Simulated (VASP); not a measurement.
A run of VASP 6.6.1:

Contents of INCAR:

```
SYSTEM = Ba2YBiBr6
ALGO     = Normal         ! electronic algorithm
EDIFF    = 1E-6           ! SCF threshold, eV
ENCUT    = 500            ! plane-wave cutoff, eV
GGA      = PE             ! functional
GGA_COMPAT= .False.      
ISIF     = 2              ! what is computed and relaxed
ISMEAR   = 1              ! smearing method
LASPH    = .True.         ! aspherical terms in the spheres
LCHARG   = .False.        ! write CHGCAR
LREAL    = .False.        ! projectors in reciprocal space
LWAVE    = .False.        ! write WAVECAR
NBANDS   = 55             ! bands
NELM     = 120            ! most SCF steps
PREC     = Accurate       ! precision mode
SIGMA    = 0.0676         ! smearing width, eV
```

The input KPOINTS:

```
k-points
0
Gamma
  6 6 6
  0 0 0
```

File POSCAR:

```
Ba2YBiBr6
1.0
    0.0000000000      5.1824540000      5.1824540000
    5.1824540000      0.0000000000      5.1824540000
    5.1824540000      5.1824540000      0.0000000000
Ba Bi Y Br
2 1 1 6
Direct
    0.2500000000      0.2500000000      0.2500000000
    0.7500000000      0.7500000000      0.7500000000
    0.0000000000      0.0000000000      0.0000000000
    0.5000000000      0.5000000000      0.5000000000
    0.7540000000      0.2460000000      0.2460000000
    0.2460000000      0.7540000000      0.2460000000
    0.2460000000      0.7540000000      0.7540000000
    0.7540000000      0.2460000000      0.7540000000
    0.2460000000      0.2460000000      0.7540000000
    0.7540000000      0.7540000000      0.2460000000
```

Potentials or basis: VASP PAW PBE potentials, release 64 (Ba_sv, Bi_d, Y_sv, Br).

Run with:

```sh
$ cat potpaw_PBE.64/Ba_sv/POTCAR potpaw_PBE.64/Bi_d/POTCAR potpaw_PBE.64/Y_sv/POTCAR potpaw_PBE.64/Br/POTCAR > POTCAR
$ mpirun -np 1 vasp_std > vasp.out
```

Hardware: 1 thread of Intel Xeon 8481C (shared host).

Question: How long does it take, and how much memory?

Answer: Wall time 6.1 min on 1 thread of Intel Xeon 8481C, on a shared host, peak memory 0.56 GiB. Counts: scf iterations 15, k points 16.
